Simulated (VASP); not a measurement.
Runs of VASP 6.6.1 on FeRu. The structure is that of space group P-6m2 (No. 187), or close to it. The cells are those of the table. 

```tsv
cell	gap on the mesh (eV)	pressure (GPa)
a = 2.474, b = 2.474, c = 3.810 Å, angles 90.0, 90.0, 120.0°, 2 atoms	none	62.7
a = 2.643, b = 2.643, c = 4.070 Å, angles 90.0, 90.0, 120.0°, 2 atoms	none	(a)
a = 2.533, b = 2.533, c = 3.900 Å, angles 90.0, 90.0, 120.0°, 2 atoms	none	24.8
a = 2.589, b = 2.589, c = 3.987 Å, angles 90.0, 90.0, 120.0°, 2 atoms	none	(b)
a = 2.695, b = 2.695, c = 4.150 Å, angles 90.0, 90.0, 120.0°, 2 atoms	none	-32.3
```

Alike in all rows: task single point; level LDA; potentials or basis VASP PAW LDA potentials, release 64 (Fe, Ru_pv); no spin polarisation; k mesh 12 × 12 × 7; cutoff (eV) 520; smearing fermi-dirac 0.05 eV.

Question: Estimate the missing entries.

Answer: (a) -19.8; (b) -1.6.

Caveats: the run has no spin polarisation; the cell stands under pressure (at least some runs); an empty level that is flat over the whole mesh can mark a ghost state of the potentials, or a narrow d or f band (at least some runs); the cell stands under tension (at least some runs).

A k mesh can miss the band edges, and the runs leave out spin-orbit coupling on Ru.

A gap of «none» marks levels without a gap at the run's occupations.

Timing: 5 timed runs behind this (LDA single point; inputs of 2 atoms) took 42 to 55 s of wall time each (median 51 s), on one MPI rank of Intel Xeon 8259CL. Launch command: `mpirun -np 1 vasp_std > vasp.out`. The machines were shared, so the times are rough.
